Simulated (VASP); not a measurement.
Here is a VASP 6.6.1 calculation.

Contents of INCAR:

```
PREC = Accurate
ENCUT = 600
EDIFF = 1E-6
ISMEAR = 0
SIGMA = 0.1
LREAL = Auto
LASPH = T
NELM = 80
ALGO = Normal
ISIF = 3
LWAVE = F
LCHARG = F
GGA = PE
IBRION = 2
NSW = 70
EDIFFG = -0.04
ISYM = 0
```

File KPOINTS:

```
Automatic mesh
0
Gamma
  3 3 2
  0 0 0.5
```

The input POSCAR:

```
RuWO4
1.0
    0.0000000000     -4.6927892400      3.0503130100
   -4.6927892400      0.0000000000      3.0503130100
   -4.6927892400     -4.6927892400     -3.0503130100
O Ru W
12 3 3
Direct
    0.2369005163      0.2264478117      0.4617512558
    0.5576082871      0.5621272019      0.1291430315
    0.9028041243      0.8925616345      0.7961603934
    0.1023341762      0.0901911940      0.2059389763
    0.4352436881      0.4357002569      0.8681743334
    0.7708415121      0.7690142267      0.5309165600
    0.6391100910      0.0256054593      0.1683518559
    0.9691002912      0.3661194187      0.8316386868
    0.3023236141      0.6929019191      0.4973186513
    0.0301982357      0.6359719069      0.1652914388
    0.3595724454      0.9765428306      0.8328884430
    0.7005188072      0.3012325980      0.5006162178
    0.3362078594      0.3333550185      0.6681847070
    0.3317070462      0.3347105690      0.1619812273
    0.6639792041      0.6635098297      0.8349376181
    0.6690741482      0.6600431991      0.3360003990
    0.9981222146      0.0032839434      0.9989031302
    0.9999402866      0.0018439017      0.4990911225
```

Potentials or basis: VASP PAW PBE potentials, release 64 (O, Ru_pv, W_sv).

Command:

```console
$ cat potpaw_PBE.64/O/POTCAR potpaw_PBE.64/Ru_pv/POTCAR potpaw_PBE.64/W_sv/POTCAR > POTCAR
$ mpirun -np 1 vasp_std > vasp.out
```

(1) Estimate the relaxed cell.

(2) Predict the space group after relaxing (to 0.1 Å).

Results:

(1) a = 5.618 Å, b = 5.618 Å, c = 7.370 Å, α = 69.30°, β = 69.30°, γ = 75.18°.

(2) Cm (No. 8).

Caveat: the k points lie up to 0.48 Å⁻¹ apart in the final cell.

Time and hardware: the PBE cell relaxation behind this (18 atoms in its input) took 68 min (wall time) on one MPI rank of Intel Xeon 6975P-C (Granite Rapids). The host was shared with other jobs.
